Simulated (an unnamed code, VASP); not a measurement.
# SnGe2Se3: VASP beside the unnamed code

```
Sn Ge Se
1.0
    -2.07405    2.07405    8.79944
     2.07405   -2.07405    8.79944
     2.07405    2.07405   -8.79944
Sn Ge Se
1 2 3
Direct
  0.50000 0.50000 0.00000
  0.83333 0.83333 0.00000
  0.16667 0.16667 0.00000
  0.66667 0.66667 0.00000
  0.00000 0.00000 0.00000
  0.33333 0.33333 0.00000
```

Alike in both runs: task single point; functional PBE; k mesh 6 × 6 × 6; occupations gaussian, width 0.1 eV; no spin polarisation.

|  | VASP | unnamed code |
| --- | --- | --- |
| version | VASP 6.6.1 | unnamed code |
| potentials or method | VASP PAW PBE potentials, release 64 (Sn_d, Ge_d, Se) | scalar-relativistic, plane waves, PAW |
| plane-wave cutoff (eV) | 520 | 420 |
| valence electrons in the cell | 60 | 90 |

|  | VASP | unnamed code | unnamed code less VASP |
| --- | --- | --- | --- |
| gap on the k mesh at the Fermi level (eV) | 0.20 | 0.20 | 0.000 |
| least direct gap on the mesh (eV) | 0.23 | 0.23 | 0.000 |
| pressure (GPa) | -1.5 | -1.5 | -0.01 |
| rms of the force components (eV/Å) | 0.146 | 0.146 | +0.0002 |

Atom by atom the forces differ by 0.000 eV/Å (rms over components). With one functional, cell and mesh, what is left measures potentials, basis and numerics. VASP's potentials hold 60 valence electrons a cell and the unnamed code's 90, so a difference there can come from the potentials and not from the codes.

Cost of the runs:

|  | VASP | unnamed code |
| --- | --- | --- |
| wall time | not given | 6.3 s |
| run on | 1 core | 1 thread |
| processor | Intel Xeon Platinum 8488C (Sapphire Rapids) | Intel Xeon 6975P-C (Granite Rapids) |
| launch command | `mpirun -np 1 vasp_std > vasp.out` | `dft run input.yaml --threads 1 --pin off --max-ram 2560MiB --backend cpu --events-out ev --progress --plain --runs-dir out` |

Each run was timed once on a host shared with other jobs, which can slow it. A run may also have computed things that aren't shown. The unnamed code was a development build.
